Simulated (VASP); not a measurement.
Crystal: Gd.

```
Gd
1.0
     0.00000    2.58582    2.58582
     2.58582    0.00000    2.58582
     2.58582    2.58582    0.00000
Gd
1
Direct
  0.00000 0.00000 0.00000
```

This isn't the form of Gd at room conditions, which is hcp.

Base run:

* Program: VASP 6.6.1
* Functional: PBE
* Potentials or basis: VASP PAW PBE potentials, release 64 (Gd)
* Cutoff: 520 eV
* k mesh: 11 × 11 × 11
* Occupations: fermi-dirac, width 0.05 eV
* Spin: collinear spin, ferromagnetic start
* Starting moments: [8.65] μB
* Fixed moment: 8.65 μB

Its results: pressure 1.1 GPa; net moment 8.65 μB per cell; site moments Gd +7.33 μB.

Task: After a change of settings the same cell gave: pressure -1.2 GPa; net moment 7.53 μB per cell; site moments Gd +6.95 μB. Which change was it?
A. fixed moment from 8.65 μB to none; moments at the start from [8.65] to [7.3]
B. fixed moment from 8.65 μB to 3.01 μB; moments at the start from [8.65] to [3.01]
C. fixed moment from 8.65 μB to 9.77 μB; moments at the start from [8.65] to [9.77]
D. fixed moment from 8.65 μB to 6.01 μB; moments at the start from [8.65] to [6.01]

Result: A.

Caveats: the total moment is fixed, so each spin has its own Fermi level and the state may be an excited one (at least some runs).

Timing: 6 timed runs behind this (PBE single point) took 55 to 86 s of wall time each (median 71 s), on one MPI rank of AMD EPYC 9R45 (Zen 5). Launch command: `mpirun -np 1 vasp_std > vasp.out`. The hosts were shared with other jobs, which can slow a run.
